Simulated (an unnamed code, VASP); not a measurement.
Cs2SrBr4: VASP beside the unnamed code

File INCAR:

```
SYSTEM = Cs2SrBr4
PREC = Accurate
ENCUT = 600
EDIFF = 1E-6
ISMEAR = 0
SIGMA = 0.1
LREAL = .FALSE.
LASPH = .TRUE.
NELM = 60
ALGO = Normal
ISIF = 3
LWAVE = .FALSE.
LCHARG = .FALSE.
GGA = PE
IBRION = 2
NSW = 90
EDIFFG = -0.04
```

KPOINTS

```
Automatic mesh
0
G
  2 2 4
  0 0 0
```

The input POSCAR:

```
Cs2SrBr4
1.0
    7.8169900861      0.0000000000      0.0000000000
    0.0000000000      7.8169900861      0.0000000000
    0.0000000000      0.0000000000      4.5462829371
Cs Sr Br
2 1 4
Direct
    0.5000000000      0.0000000000      0.5000000000
    0.0000000000      0.5000000000      0.5000000000
    0.0000000000      0.0000000000      0.0000000000
    0.2332300000      0.2332300000      0.0000000000
    0.7667700000      0.2332300000      0.0000000000
    0.7667700000      0.7667700000      0.0000000000
    0.2332300000      0.7667700000      0.0000000000
```

Input for the unnamed code:

```yaml
crystal:
  lattice:
    - [7.8169900861, 0.0, 0.0]
    - [0.0, 7.8169900861, 0.0]
    - [0.0, 0.0, 4.5462829371]
  atoms:
    - { symbol: Cs, position: [0.5, 0.0, 0.5] }
    - { symbol: Cs, position: [0.0, 0.5, 0.5] }
    - { symbol: Sr, position: [0.0, 0.0, 0.0] }
    - { symbol: Br, position: [0.23323, 0.23323, 0.0] }
    - { symbol: Br, position: [0.76677, 0.23323, 0.0] }
    - { symbol: Br, position: [0.76677, 0.76677, 0.0] }
    - { symbol: Br, position: [0.23323, 0.76677, 0.0] }
basis:
  ecutwfc: 420
kpoints:
  mp_grid: { grid: [2, 2, 4] }
hamiltonian:
  xc: pbe
scf:
  occupations: { method: gaussian, width: 0.1 }
  lower_state_search: "off"
output:
  forces: true
  stress: true
  eigenvalues: true
relax:
  adjacent_minimum: "off"
  f_tol: 0.04
  max_steps: 70
  cell: { stress_tol: 0.4 }
```

Alike in both runs: task relaxation of cell and atoms; functional PBE; k mesh 2 × 2 × 4; occupations gaussian, width 0.1 eV; no spin polarisation.

|  | VASP | unnamed code |
| --- | --- | --- |
| version | VASP 6.6.1 | unnamed code |
| potentials or method | VASP PAW PBE potentials, release 64 (Cs_sv, Sr_sv, Br), cutoff 600 eV | scalar-relativistic, plane waves, PAW |
| valence electrons in the cell | 56 | 56 |

|  | VASP | unnamed code | unnamed code less VASP |
| --- | --- | --- | --- |
| gap on the k mesh at the Fermi level, each at its own relaxed structure (eV) | 2.76 | 2.79 | +0.030 |
| relaxed volume (Å³/atom) | 51.30 | 50.30 | -0.995 |
| relaxed length of the cell vector where the two differ most in proportion (Å) | 4.800 | 4.720 | -0.0800 |

Neither program's run includes spin-orbit coupling. Noted on VASP's run: the volume moved by over 15 %.

Time and hardware:

- unnamed code: 27 s of wall time on 1 thread of an Arm Neoverse V2, started by `dft run input.yaml --threads 1 --pin off --max-ram 2560MiB --backend cpu --events-out ev --progress --plain --runs-dir out`.

Each run was timed once on a host shared with other jobs, which can slow it. The unnamed code's time covers its whole relaxation, of 5 steps. The unnamed code was a development build. These times show the scale of the cost.
